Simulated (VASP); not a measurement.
# Te2Mo in VASP: further runs, part 2 of 2

VASP 6.6.1. Earlier steps stand in the parts before.

## Step 3: Single point, PBEsol

This run uses another cell than the first one.

The input, INCAR:

```
SYSTEM = Te2Mo
PREC = Accurate
ENCUT = 500
EDIFF = 1E-6
ISMEAR = 0
SIGMA = 0.1
LREAL = .False.
LASPH = .True.
NELM = 120
ALGO = Normal
ISIF = 2
LWAVE = .False.
LCHARG = .True.
GGA = PS
LELF = .True.
LVHAR = .True.
NBANDS = 35
GGA_COMPAT = .False.
```

The input, KPOINTS:

```
Automatic mesh
0
Gamma
  6 10 1
  0 0 0
```

The input, POSCAR:

```
Te2Mo
1.0
    6.3196096676      0.0000000000      0.0053447630
    0.0000000000      3.3724373844      0.0000000000
   -0.0547816599      0.0000000000     36.1718268758
Te Mo
4 2
Direct
    0.0770051538      0.7500000000      0.4431815183
    0.9229948462      0.2500000000      0.5568184817
    0.5673867718      0.2500000000      0.4590831966
    0.4326132282      0.7500000000      0.5409168034
    0.8176395076      0.7500000000      0.5023474723
    0.1823604924      0.2500000000      0.4976525277
```

Potentials or basis: VASP PAW PBE potentials, release 64 (Te, Mo_sv).

Launch:

```sh
$ cat potpaw_PBE.64/Te/POTCAR potpaw_PBE.64/Mo_sv/POTCAR > POTCAR
$ mpirun -np 1 vasp_std > vasp.out
```

OUTCAR:

```text
SYSTEM = Te2Mo
   PREC = Accurate
   ENCUT = 500
   EDIFF = 1E-6
   ISMEAR = 0
   LREAL = .False.
   LASPH = .True.
   NELM = 120
   ISIF = 2
   GGA = PS

 ion  position               nearest neighbor table
   1  0.077  0.750  0.443-   6 2.68   6 2.68   5 2.70   3 3.57   3 3.57   3 3.68   3 3.68
   2  0.923  0.250  0.557-   5 2.68   5 2.68   6 2.70   4 3.57   4 3.57   4 3.68   4 3.68
   3  0.567  0.250  0.459-   5 2.79   5 2.79   6 2.81   4 3.51   4 3.51   1 3.57   1 3.57   1 3.68
                             1 3.68
   4  0.433  0.750  0.541-   6 2.79   6 2.79   5 2.81   3 3.51   3 3.51   2 3.57   2 3.57   2 3.68
                             2 3.68
   5  0.818  0.750  0.502-   2 2.68   2 2.68   1 2.70   3 2.79   3 2.79   4 2.81   6 2.86   6 2.86

   6  0.182  0.250  0.498-   1 2.68   1 2.68   2 2.70   4 2.79   4 2.79   3 2.81   5 2.86   5 2.86

  LATTYP: Found a simple monoclinic cell.
 ALAT       =     6.3196119277
 B/A-ratio  =     0.5336462781
 C/A-ratio  =     5.7237483523
 COS(beta)  =    -0.0006687406

  Lattice vectors:

 A1 = (   6.3196096676,   0.0000000000,   0.0053447630)
 A2 = (   0.0000000000,   3.3724373844,   0.0000000000)
 A3 = (  -0.0547816599,   0.0000000000,  36.1718268758)

Analysis of symmetry for initial positions (statically):
=====================================================================
 Subroutine PRICEL returns:
 Original cell was already a primitive cell.

 Routine SETGRP: Setting up the symmetry group for a
 simple monoclinic supercell.

 Subroutine GETGRP returns: Found  4 space group operations
 (whereof  2 operations were pure point group operations)
 out of a pool of  4 trial point group operations.

The static configuration has the point symmetry S_2 .
 The point group associated with its full space group is C_2h.

Analysis of symmetry for dynamics (positions and initial velocities):
=====================================================================
 Subroutine PRICEL returns:
 Original cell was already a primitive cell.

 Routine SETGRP: Setting up the symmetry group for a
 simple monoclinic supercell.

 Subroutine GETGRP returns: Found  4 space group operations
 (whereof  2 operations were pure point group operations)
 out of a pool of  4 trial point group operations.

The dynamic configuration has the point symmetry S_2 .
 The point group associated with its full space group is C_2h.

 Subroutine INISYM returns: Found  4 space group operations
 (whereof  2 operations are pure point group operations),
 and found     1 'primitive' translations

----------------------------------------------------------------------------------------

                                     Primitive cell

  volume of cell :     770.9126

  direct lattice vectors                    reciprocal lattice vectors
     6.319609668  0.000000000  0.005344763     0.158237418  0.000000000  0.000239648
     0.000000000  3.372437384  0.000000000     0.000000000  0.296521443  0.000000000
    -0.054781660  0.000000000 36.171826876    -0.000023381  0.000000000  0.027645790

  length of vectors
     6.319611928  3.372437384 36.171868359     0.158237600  0.296521443  0.027645800

[... 42 lines left out ...]

 Following reciprocal coordinates:
            Coordinates               Weight
  0.000000  0.000000  0.000000      1.000000
  0.166667  0.000000 -0.000000      2.000000
  0.333333  0.000000  0.000000      2.000000
  0.500000  0.000000  0.000000      1.000000
  0.000000  0.100000  0.000000      2.000000
  0.166667  0.100000 -0.000000      4.000000
[... 16 lines left out ...]
  0.333333  0.500000  0.000000      2.000000
  0.500000  0.500000  0.000000      1.000000
   k-points           NKPTS =     24   k-points in BZ     NKDIM =     24   number of bands    NBANDS=     35
   number of dos      NEDOS =    301   number of ions     NIONS =      6
   total plane-waves  NPLWV = 362880
   dimension x,y,z NGX =    48 NGY =   28 NGZ =  270
   dimension x,y,z NGXF=    96 NGYF=   56 NGZF=  540
   ions per type =               4   2
   NGX,Y,Z   is equivalent  to a cutoff of  12.63, 13.80, 12.41 a.u.
   NGXF,Y,Z  is equivalent  to a cutoff of  25.25, 27.61, 24.82 a.u.
 SYSTEM =  Te2Mo
   PREC   = accura    normal or accurate (medium, high low for compatibility)
   ISTART =      0    job   : 0-new  1-cont  2-samecut
   ICHARG =      2    charge: 1-file 2-atom 10-const
   ISPIN  =      1    spin polarized calculation?
   LNONCOLLINEAR =      F non collinear calculations
   LSORBIT =      F    spin-orbit coupling
   LASPH  =      T    aspherical Exc in radial PAW
   ENCUT  =  500.0 eV  36.75 Ry    6.06 a.u.  11.52  6.15 65.95*2*pi/ulx,y,z
   NELM   =    120;   NELMIN=  2; NELMDL= -5     # of ELM steps
   EDIFF  = 0.1E-05   stopping-criterion for ELM
   LREAL  =      F    real-space projection
   EDIFFG = 0.1E-04   stopping-criterion for IOM
   NSW    =      0    number of steps for IOM
   IBRION =     -1    ionic relax: 0-MD 1-quasi-New 2-CG
   NFREE  =      0    steps in history (QN), initial steepest desc. (CG)
   ISIF   =      2    stress and relaxation
   ISYM   =      2    0-nonsym 1-usesym 2-fastsym
   POTIM  = 0.5000    time-step for ionic-motion
   TEBEG  =    0.0;   TEEND  =   0.0 temperature during run
   PSTRESS=    0.0 pullay stress
   NELECT =      52.0000    total number of electrons
   NUPDOWN=      -1.0000    fix difference up-down
   EMIN   =  10.00;   EMAX   =-10.00  energy-range for DOS
   EFERMI =   0.00;   METHOD = LEGACY
   ISMEAR =     0;   SIGMA  =   0.10  broadening in eV -4-tet -1-fermi 0-gaus
   EFERMI_NEDOS =   21; number of points for ismear=-14 and -15
   IALGO  =     38    algorithm
   IMIX   =      4    mixing-type and parameters
     AMIX     =   0.40;   BMIX     =  1.00
     AMIX_MAG =   1.60;   BMIX_MAG =  1.00
  volume/ion in A,a.u.               =     128.49       867.06
  Fermi-wavevector in a.u.,A,eV,Ry     =   0.666409  1.259331  6.042361  0.444101
  Thomas-Fermi vector in A             =   1.740702
   LORBIT       =      0    0 simple, 1 ext, 2 COOP (PROOUT), +10 PAW based schemes
   GGA     = PS    functional components
   LHFCALC =     F    Hartree Fock is set to
   AEXX    =    0.0000 exact exchange contribution
   IVDW    =     0    specifies the selected vdW correction
   LEPSILON=     F    determine dielectric tensor
   LRPA    =     F    only Hartree local field effects (RPA)
 non-spin polarized calculation
 Gauss-broadening in eV      SIGMA  =   0.10
  energy-cutoff  :      500.00
  volume of cell :      770.91
 maximum number of plane-waves:     19672
 NGX is ok and might be reduce to    48

 number of electron      51.9999999 magnetization

 Free energy of the ion-electron system (eV)
  ---------------------------------------------------
  ext. energy  EPLUGINS =         0.00000000
  ---------------------------------------------------
  free energy    TOTEN  =       -39.14590157 eV

  energy without entropy =      -39.13858073  energy(sigma->0) =      -39.14224115

 E-fermi :  -2.0253     XC(G=0):  -2.3587

 val. band max:       -2.0303735853   @ k =   0.0000   0.1000   0.0000
 cond. band min:      -2.0042838830   @ k =   0.3333   0.0000   0.0000
 fundamental gap:      0.0260897023
 Fermi energy:        -2.0252896327

 k-point     1 :       0.0000    0.0000    0.0000
  band No.  band energies     occupation
      1     -62.9857      2.00000
      2     -62.9184      2.00000
      3     -37.2900      2.00000
      4     -37.1832      2.00000
      5     -37.1786      2.00000
      6     -37.0409      2.00000
[... 901 lines left out ...]
     34       1.4523      0.00000
     35       2.5351      0.00000

------------------------ aborting loop because EDIFF is reached ----------------------------------------

  FORCE on cell =-STRESS in cart. coord.  units (eV):
  Direction    XX          YY          ZZ          XY          YZ          ZX
  --------------------------------------------------------------------------------------
  -------------------------------------------------------------------------------------
  Total        0.1195546      0.0838490      0.1721159      0.0000000      0.0000000     -0.0006413
  in kB        0.2484687      0.1742623      0.3577061      0.0000000      0.0000000     -0.0013328
  external PRESSURE =       0.2601457 kB  Pullay stress =       0.0000000 kB

 VOLUME and BASIS-vectors are now :
 -----------------------------------------------------------------------------
  energy-cutoff  :      500.00
  volume of cell :      770.91
      direct lattice vectors                 reciprocal lattice vectors
     6.319609668  0.000000000  0.005344763     0.158237418  0.000000000  0.000239648
     0.000000000  3.372437384  0.000000000     0.000000000  0.296521443  0.000000000
    -0.054781660  0.000000000 36.171826876    -0.000023381  0.000000000  0.027645790

 POSITION                                       TOTAL-FORCE (eV/Angst)
 -----------------------------------------------------------------------------------
      0.46236      2.52933     16.03110         0.000512      0.000000     -0.029766
      5.80246      0.84311     20.14607        -0.000512      0.000000      0.029766
      3.56051      0.84311     16.60891        -0.000657      0.000000     -0.022644
      2.70431      2.52933     19.56826         0.000657      0.000000      0.022644
      5.13964      2.52933     18.17520        -0.008422     -0.000000     -0.000991
      1.12518      0.84311     18.00198         0.008422      0.000000      0.000991
 -----------------------------------------------------------------------------------
    total drift:                               -0.000000      0.000000     -0.000000

  FREE ENERGIE OF THE ION-ELECTRON SYSTEM (eV)
  ---------------------------------------------------
  free  energy   TOTEN  =       -39.1459015680 eV

  energy  without entropy=      -39.1385807330  energy(sigma->0) =      -39.14224115
```

Wall time 13 min (1 thread of Oxide Virtual Turin-like, shared host); peak memory 0.99 GiB.

Results:

| Property | Result |
| --- | --- |
| Free energy | -39.1459 eV |
| Largest force | 0.030 eV/Å |
| Band gap on the k mesh | zero (bands 26 and 27 overlap by 0.52 eV) |

Forces in eV/Å, atoms in the order of the input:
```
Te   0.001  0.000 -0.030
Te  -0.001  0.000  0.030
Te  -0.001  0.000 -0.023
Te   0.001  0.000  0.023
Mo  -0.008  0.000 -0.001
Mo   0.008  0.000  0.001
```

Caveat: there is no dipole correction, which matters where the two faces differ; the PAW data sets were made with another functional, which shifts forces and pressure a little; spin-orbit coupling is left out, which moves the levels of the heavy elements.

The gap in the log of VASP goes by the Fermi energy; the results here count the filled bands.